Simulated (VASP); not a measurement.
# Zn36H9C3NO36 in VASP: single point with PBEsol

Aim: the single point of Zn36H9C3NO36 with PBEsol.

Program: VASP 6.6.1. These are calculated values, not measurements. Logs are shortened: lines on timing, memory, paths and dates and some standing lists are left out, and cuts for length are marked.

## 1. The cell of the first run

The cell holds a slab with vacuum, 85 atoms: a = 9.750 Å, b = 10.414 Å, c = 22.067 Å, α = 90.00°, β = 90.00°, γ = 90.00°.

## 2. Single point, PBEsol

INCAR reads:

```
SYSTEM = Zn36H9C3NO36
ALGO     = Normal         ! electronic algorithm
EDIFF    = 1E-6           ! SCF threshold, eV
ENCUT    = 520            ! plane-wave cutoff, eV
GGA      = PS             ! functional
GGA_COMPAT= .False.      
ISIF     = 2              ! what is computed and relaxed
ISMEAR   = 0              ! smearing method
LASPH    = .True.         ! aspherical terms in the spheres
LCHARG   = .True.         ! write CHGCAR
LELF     = .True.         ! ELF
LREAL    = Auto         
LVHAR    = .True.       
LWAVE    = .False.        ! write WAVECAR
NBANDS   = 385            ! bands
NCORE    = 4            
NELM     = 120            ! most SCF steps
NELMDL   = -8           
PREC     = Accurate       ! precision mode
SIGMA    = 0.03           ! smearing width, eV
```

KPOINTS reads:

```
k-points
0
Gamma
  1 1 1
  0 0 0
```

POSCAR reads:

```
Zn36H9C3NO36
1.0
    9.7500000000      0.0000000000      0.0000000000
    0.0000000000     10.4140000000      0.0000000000
    0.0000000000      0.0000000000     22.0673593120
Zn O N C H
36 36 1 3 9
Direct
    0.1666666700      0.0000000000      0.1132895000
    0.0000000000      0.2500000000      0.1558045100
   -0.0009009500      0.0021483700      0.2428002600
    0.1661537400      0.2535515000      0.2819184200
    0.1663341600      0.0006281700      0.3734184900
    0.0002844000      0.2739247300      0.3980620500
    0.1666666700      0.5000000000      0.1132895000
    0.0000000000      0.7500000000      0.1558045100
   -0.0001664500      0.5036624100      0.2428366600
    0.1697391500      0.7537391200      0.2843111300
    0.1672703200      0.5054558600      0.3734531500
    0.0019702400      0.7717045900      0.3968863300
    0.5000000000      0.0000000000      0.1132895000
    0.3333333300      0.2500000000      0.1558045100
    0.3331848100      0.0019655900      0.2429154200
    0.5004257900      0.2533126700      0.2819381200
    0.4994343800      0.0006727400      0.3736892700
    0.3330763900      0.2683713000      0.3966100700
    0.5000000000      0.5000000000      0.1132895000
    0.3333333300      0.7500000000      0.1558045100
    0.3333556700      0.5027055200      0.2426658700
    0.4972551500      0.7539700100      0.2840717100
    0.4993274600      0.5050109400      0.3732392700
    0.3348792700      0.7642475600      0.4144617000
    0.8333333300      0.0000000000      0.1132895000
    0.6666666700      0.2500000000      0.1558045100
    0.6672634000      0.0021280300      0.2428127000
    0.8333008100      0.2541746400      0.2824365100
    0.8329525400      0.0036723200      0.3756316600
    0.6660936200      0.2740249200      0.3980248800
    0.8333333300      0.5000000000      0.1132895000
    0.6666666700      0.7500000000      0.1558045100
    0.6669805100      0.5036083300      0.2428367100
    0.8335430200      0.7541175300      0.2816381100
    0.8334831100      0.5039953400      0.3750614000
    0.6659240300      0.7716379100      0.3966942800
    0.1666666700      0.1885000000      0.1132895000
    0.0000000000      0.4385000000      0.1558045100
   -0.0006872700      0.1919739100      0.2427389100
    0.1664720400      0.4435930400      0.2847512500
    0.1646776900      0.1922239700      0.3696978600
    0.0012735400      0.4494308700      0.4144225000
    0.1666666700      0.6885000000      0.1132895000
    0.0000000000      0.9385000000      0.1558045100
    0.0017407600      0.6929904700      0.2432674100
    0.1658472100      0.9437588800      0.2840784600
    0.1708517700      0.6950109100      0.3713373300
   -0.0000307000      0.9469683300      0.4143862700
    0.5000000000      0.1885000000      0.1132895000
    0.3333333300      0.4385000000      0.1558045100
    0.3332687200      0.1919651100      0.2428332600
    0.5002201000      0.4433414700      0.2846608400
    0.5016172700      0.1921705000      0.3697711100
    0.3330761100      0.4442091800      0.4126242200
    0.5000000000      0.6885000000      0.1132895000
    0.3333333300      0.9385000000      0.1558045100
    0.3334180600      0.6916907800      0.2425118500
    0.5005646000      0.9439434600      0.2842205500
    0.4974739500      0.6945867300      0.3709726000
    0.3326460800      0.9478726300      0.4109784100
    0.8333333300      0.1885000000      0.1132895000
    0.6666666700      0.4385000000      0.1558045100
    0.6673177300      0.1919663600      0.2427310700
    0.8334106700      0.4442153600      0.2853541700
    0.8331830700      0.1941170400      0.3707456800
    0.6655343000      0.4494399700      0.4141794400
    0.8333333300      0.6885000000      0.1132895000
    0.6666666700      0.9385000000      0.1558045100
    0.6653203800      0.6929541900      0.2432417400
    0.8331663400      0.9441487800      0.2856948500
    0.8339680800      0.6937396100      0.3698604400
    0.6659761000      0.9467381000      0.4145393800
    0.3381089800      0.7207394100      0.5078847600
    0.1965481300      0.6894113700      0.5266210400
    0.4302411400      0.6127195200      0.5230325800
    0.3846399900      0.8387937600      0.5389817000
    0.1615857600      0.6028183100      0.5028781700
    0.1916600000      0.6723727400      0.5759710400
    0.1287893100      0.7703464300      0.5154759700
    0.3960703900      0.5264781100      0.4988302800
    0.4304888600      0.5958089200      0.5724366300
    0.5350915600      0.6354073200      0.5085375100
    0.3181872000      0.9189448700      0.5259851800
    0.4893056500      0.8619821800      0.5243980200
    0.3829269800      0.8248035900      0.5885611500
```

Potentials or basis: VASP PAW PBE potentials, release 64 (Zn, O, N, C, H).

The run is started by

```sh
$ cat potpaw_PBE.64/Zn/POTCAR potpaw_PBE.64/O/POTCAR potpaw_PBE.64/N/POTCAR potpaw_PBE.64/C/POTCAR potpaw_PBE.64/H/POTCAR > POTCAR
$ mpirun -np 4 vasp_gam > vasp.out
```

OUTCAR:

```text
SYSTEM = Zn36H9C3NO36
   EDIFF = 1E-6
   ENCUT = 520
   GGA = PS
   ISIF = 2
   ISMEAR = 0
   LASPH = .True.
   LREAL = Auto
   NELM = 120
   NELMDL = -8
   PREC = Accurate

 ion  position               nearest neighbor table
   1  0.167  0.000  0.113-  37 1.96  56 1.98  44 1.98
   2  0.000  0.250  0.156-  38 1.96  37 1.98  61 1.98  39 2.01
   3  0.999  0.002  0.243-  46 1.96  70 1.97  39 1.98  44 2.03
   4  0.166  0.254  0.282-  39 1.95  51 1.95  40 1.98  41 2.04  18 3.01   6 3.04
   5  0.166  0.001  0.373-  60 1.90  48 1.94  41 2.00  46 2.06  12 2.92
   6  0.000  0.274  0.398-  42 1.86  41 1.92  65 1.93  35 2.94  11 2.96  28 3.03   4 3.04
   7  0.167  0.500  0.113-  43 1.96  50 1.98  38 1.98
   8  0.000  0.750  0.156-  44 1.96  43 1.98  67 1.98  45 2.02
   9  1.000  0.504  0.243-  40 1.97  45 1.97  64 1.97  38 2.04
  10  0.170  0.754  0.284-  57 1.95  45 1.98  46 1.98  47 2.02  12 2.98
  11  0.167  0.505  0.373-  54 1.94  42 1.94  47 1.97  40 2.06   6 2.96  18 3.00
  12  0.002  0.772  0.397-  48 1.87  47 1.91  71 1.92   5 2.92  29 2.96  10 2.98  34 3.03
  13  0.500  0.000  0.113-  49 1.96  56 1.98  68 1.98
  14  0.333  0.250  0.156-  50 1.96  37 1.98  49 1.98  51 2.01
  15  0.333  0.002  0.243-  46 1.96  58 1.96  51 1.98  56 2.03
  16  0.500  0.253  0.282-  63 1.95  51 1.95  52 1.98  53 2.04  18 3.02  30 3.04
  17  0.499  0.001  0.374-  60 1.90  72 1.94  53 2.00  58 2.06  36 2.93
[... 54 lines left out ...]
  72  0.666  0.947  0.415-  36 1.87  29 1.93  17 1.94
  73  0.338  0.721  0.508-  74 1.48  75 1.48  76 1.48  24 2.11
  74  0.197  0.689  0.527-  77 1.10  79 1.10  78 1.10  73 1.48
  75  0.430  0.613  0.523-  80 1.10  82 1.10  81 1.10  73 1.48
  76  0.385  0.839  0.539-  83 1.09  84 1.10  85 1.10  73 1.48
  77  0.162  0.603  0.503-  74 1.10
  78  0.192  0.672  0.576-  74 1.10
  79  0.129  0.770  0.515-  74 1.10
  80  0.396  0.526  0.499-  75 1.10
  81  0.430  0.596  0.572-  75 1.10
  82  0.535  0.635  0.509-  75 1.10
  83  0.318  0.919  0.526-  76 1.09
  84  0.489  0.862  0.524-  76 1.10
  85  0.383  0.825  0.589-  76 1.10

  LATTYP: Found a simple orthorhombic cell.
 ALAT       =     9.7500000000
 B/A-ratio  =     1.0681025641
 C/A-ratio  =     2.2633189038

  Lattice vectors:

 A1 = (   9.7500000000,   0.0000000000,   0.0000000000)
 A2 = (   0.0000000000,  10.4140000000,   0.0000000000)
 A3 = (   0.0000000000,   0.0000000000,  22.0673593120)

Analysis of symmetry for initial positions (statically):
=====================================================================
 Subroutine PRICEL returns:
 Original cell was already a primitive cell.

 Routine SETGRP: Setting up the symmetry group for a
 simple orthorhombic supercell.

 Subroutine GETGRP returns: Found  1 space group operations
[... 268 lines left out ...]
   TEBEG  =    0.0;   TEEND  =   0.0 temperature during run
   PSTRESS=    0.0 pullay stress
   NELECT =     674.0000    total number of electrons
   NUPDOWN=      -1.0000    fix difference up-down
   EMIN   =  10.00;   EMAX   =-10.00  energy-range for DOS
   EFERMI =   0.00;   METHOD = LEGACY
   ISMEAR =     0;   SIGMA  =   0.03  broadening in eV -4-tet -1-fermi 0-gaus
   EFERMI_NEDOS =   21; number of points for ismear=-14 and -15
   IALGO  =     38    algorithm
   IMIX   =      4    mixing-type and parameters
     AMIX     =   0.40;   BMIX     =  1.00
     AMIX_MAG =   1.60;   BMIX_MAG =  1.00
  volume/ion in A,a.u.               =      26.36       177.89
  Fermi-wavevector in a.u.,A,eV,Ry     =   1.096909  2.072857 16.370658  1.203209
  Thomas-Fermi vector in A             =   2.233260
   LORBIT       =      0    0 simple, 1 ext, 2 COOP (PROOUT), +10 PAW based schemes
   GGA     = PS    functional components
   LHFCALC =     F    Hartree Fock is set to
   AEXX    =    0.0000 exact exchange contribution
   IVDW    =     0    specifies the selected vdW correction
   LEPSILON=     F    determine dielectric tensor
   LRPA    =     F    only Hartree local field effects (RPA)
 non-spin polarized calculation
 Gauss-broadening in eV      SIGMA  =   0.03
  energy-cutoff  :      520.00
  volume of cell :     2240.64
 maximum number of plane-waves:     30177
 NGX is ok and might be reduce to    80
   NGX = 37   NGY = 39   NGZ = 83

 number of electron     674.0000030 magnetization

 Free energy of the ion-electron system (eV)
  ---------------------------------------------------
  ext. energy  EPLUGINS =         0.00000000
  ---------------------------------------------------
  free energy    TOTEN  =      -403.81815921 eV

  energy without entropy =     -403.81815921  energy(sigma->0) =     -403.81815921

 E-fermi :  -2.2418     XC(G=0):  -5.2291

 val. band max:       -2.3871635191   @ k =   0.0000   0.0000   0.0000
 cond. band min:      -1.7234854087   @ k =   0.0000   0.0000   0.0000
 fundamental gap:      0.6636781105
 Fermi energy:        -2.2417654437

 k-point     1 :       0.0000    0.0000    0.0000
  band No.  band energies     occupation
      1     -21.2771      2.00000
      2     -20.6430      2.00000
      3     -20.4774      2.00000
      4     -20.4294      2.00000
      5     -20.3586      2.00000
      6     -20.3516      2.00000
[... 341 lines left out ...]
    348       1.3366      0.00000
    349       1.4116      0.00000
 [bands above 349 left out]

------------------------ aborting loop because EDIFF is reached ----------------------------------------

  FORCE on cell =-STRESS in cart. coord.  units (eV):
  Direction    XX          YY          ZZ          XY          YZ          ZX
  --------------------------------------------------------------------------------------
  -------------------------------------------------------------------------------------
  Total       -5.3342735    -13.5973378    -20.2085310     -0.0486475     -3.7707172     -0.0592314
  in kB       -3.8142864     -9.7228125    -14.4501639     -0.0347855     -2.6962614     -0.0423535
  external PRESSURE =      -9.3290876 kB  Pullay stress =       0.0000000 kB

 VOLUME and BASIS-vectors are now :
 -----------------------------------------------------------------------------
  energy-cutoff  :      520.00
  volume of cell :     2240.64
      direct lattice vectors                 reciprocal lattice vectors
     9.750000000  0.000000000  0.000000000     0.102564103  0.000000000  0.000000000
     0.000000000 10.414000000  0.000000000     0.000000000  0.096024582  0.000000000
     0.000000000  0.000000000 22.067359312     0.000000000  0.000000000  0.045315798

 POSITION                                       TOTAL-FORCE (eV/Angst)
 -----------------------------------------------------------------------------------
      1.62500      0.00000      2.50000         0.008212      1.207770      1.363337
      0.00000      2.60350      3.43819        -0.007193     -0.793565     -0.683748
      9.74122      0.02237      5.35796         0.002210      0.008742     -0.016768
      1.62000      2.64049      6.22120        -0.003408      0.004743      0.019731
      1.62176      0.00654      8.24036        -0.007880     -0.020021      0.001630
      0.00277      2.85265      8.78418        -0.002140      0.061842     -0.146258
[... 77 lines left out ...]
      4.77073      8.97668     11.57208         0.137378      0.029060     -0.044723
      3.73354      8.58950     12.98799        -0.011109     -0.038860      0.134914
 -----------------------------------------------------------------------------------
    total drift:                               -0.020588      0.021412      0.038070

  FREE ENERGIE OF THE ION-ELECTRON SYSTEM (eV)
  ---------------------------------------------------
  free  energy   TOTEN  =      -403.8181592059 eV

  energy  without entropy=     -403.8181592059  energy(sigma->0) =     -403.81815921
```

It took 15 min on 4 MPI ranks of Intel Xeon Platinum 8375C at 2.90GHz (Ice Lake), shared host; peak memory 0.68 GiB.

What came out:

| Property | Result |
| --- | --- |
| Free energy | -403.8182 eV |
| Largest force | 1.831 eV/Å |
| Band gap on the k mesh | 0.66 eV |

Forces on the atoms (eV/Å):
```
Zn   0.008  1.208  1.363
Zn  -0.007 -0.794 -0.684
Zn   0.002  0.009 -0.017
Zn  -0.003  0.005  0.020
Zn  -0.008 -0.020  0.002
Zn  -0.002  0.062 -0.146
Zn   0.001  1.237  1.349
Zn   0.042 -0.794 -0.617
Zn  -0.001  0.006 -0.018
Zn  -0.007  0.005  0.002
Zn  -0.017 -0.033  0.004
Zn   0.009  0.059 -0.125
Zn  -0.009  1.208  1.363
Zn   0.000 -0.798 -0.680
Zn   0.006  0.019 -0.027
Zn   0.004  0.003  0.019
Zn   0.009 -0.026  0.001
Zn   0.000  0.058 -0.151
Zn  -0.001  1.236  1.350
Zn  -0.002 -0.785 -0.649
Zn   0.000  0.010 -0.020
Zn   0.009  0.000  0.006
Zn   0.010 -0.027  0.016
Zn   0.004  0.006  0.084
Zn   0.001  1.217  1.346
Zn   0.008 -0.793 -0.684
Zn  -0.002  0.013 -0.017
Zn   0.001  0.006  0.023
Zn   0.003 -0.033  0.006
Zn   0.002  0.045 -0.152
Zn   0.001  1.215  1.350
Zn  -0.038 -0.794 -0.619
Zn  -0.004  0.007 -0.017
Zn   0.000  0.003  0.026
Zn   0.000 -0.028  0.001
Zn   0.003  0.067 -0.133
O   -0.001 -0.585  0.275
O   -0.008  0.182 -0.629
O    0.001 -0.001 -0.001
O    0.006 -0.009  0.006
O    0.003  0.013 -0.002
O   -0.004 -0.061 -0.175
O   -0.011 -0.611  0.252
O   -0.029  0.171 -0.678
O   -0.003 -0.002  0.001
O    0.001 -0.008  0.011
O   -0.023  0.007 -0.007
O   -0.005 -0.043 -0.189
O    0.002 -0.586  0.275
O    0.001  0.154 -0.669
O   -0.004 -0.003 -0.003
O   -0.004 -0.005  0.009
O   -0.003  0.021  0.001
O    0.008 -0.030 -0.131
O    0.014 -0.611  0.253
O    0.002  0.178 -0.692
O   -0.001 -0.001  0.004
O   -0.003 -0.007  0.015
O    0.013  0.006 -0.008
O    0.002 -0.041 -0.119
O   -0.001 -0.590  0.266
O    0.009  0.182 -0.633
O    0.000 -0.003 -0.005
O    0.000 -0.011  0.004
O   -0.002  0.022  0.002
O    0.009 -0.057 -0.176
O    0.001 -0.600  0.289
O    0.024  0.172 -0.679
O    0.007 -0.003 -0.002
O    0.002 -0.006 -0.003
O   -0.006  0.008 -0.004
O    0.007 -0.044 -0.192
N   -0.008  0.003 -0.002
C    0.324  0.079 -0.086
C   -0.201  0.284 -0.028
C   -0.116 -0.293 -0.143
H   -0.044 -0.143 -0.088
H    0.015 -0.016  0.138
H   -0.086  0.129 -0.031
H   -0.073 -0.159 -0.132
H   -0.013  0.001  0.140
H    0.143  0.033 -0.049
H   -0.092  0.115 -0.050
H    0.137  0.029 -0.045
H   -0.011 -0.039  0.135
```

Levels at points of the mesh, in eV from the valence-band top:
| k point | band 333 | band 334 | band 335 | band 336 | band 337 | band 338 | band 339 | band 340 | band 341 | band 342 |
| --- | --- | --- | --- | --- | --- | --- | --- | --- | --- | --- |
| (0.00, 0.00, 0.00) | -0.46 | -0.35 | -0.24 | -0.16 | 0.00 | 0.66 | 1.78 | 2.26 | 2.69 | 2.69 |

Caveat: the k points lie up to 0.64 Å⁻¹ apart; there is no dipole correction, which matters where the two faces differ; semilocal functionals underestimate gaps, and a narrow one can read as zero; the PAW data sets were made with another functional, which shifts forces and pressure a little.
